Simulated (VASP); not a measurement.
A run of VASP 6.6.1 is set up as follows.

Contents of INCAR:

```
SYSTEM = AlSn
PREC = Accurate
ENCUT = 500
EDIFF = 1E-6
ISMEAR = -1
SIGMA = 0.05
LREAL = .False.
LASPH = .True.
NELM = 120
ALGO = Normal
ISIF = 2
LWAVE = .False.
LCHARG = .True.
GGA = PE
IVDW = 12
LELF = .True.
LVHAR = .True.
NBANDS = 16
GGA_COMPAT = .False.
```

File KPOINTS:

```
Automatic mesh
0
Gamma
  9 9 10
  0 0 0
```

The input POSCAR:

```
AlSn
1.0
    4.1722533723      0.0000000000      0.0000000000
   -2.0861266861      3.6132774114      0.0000000000
    0.0000000000      0.0000000000      3.2263649233
Al Sn
1 1
Direct
    0.0000000000      0.0000000000      0.0000000000
    0.3333333333      0.6666666667      0.5000000000
```

Potentials or basis: VASP PAW PBE potentials, release 64 (Al, Sn_d).

Run with:

```bash
$ cat potpaw_PBE.64/Al/POTCAR potpaw_PBE.64/Sn_d/POTCAR > POTCAR
$ mpirun -np 1 vasp_std > vasp.out
```

Task: What does it give for the pressure?

Result: -0.3 GPa.

Task: Predict the band gap on the k mesh.

Result: Zero (an odd number of electrons rules out a gap without spin polarisation).

Task: Estimate the dispersion energy per atom.

Result: -0.321 eV.

Caveat: three body term missing; spin-orbit coupling is left out, which moves the levels of the heavy elements.

The PBE+D3(BJ) single point behind this (2 atoms in its input) took 32 s on one MPI rank of Intel Xeon 8481C. The host was shared with other jobs, which can slow a run.
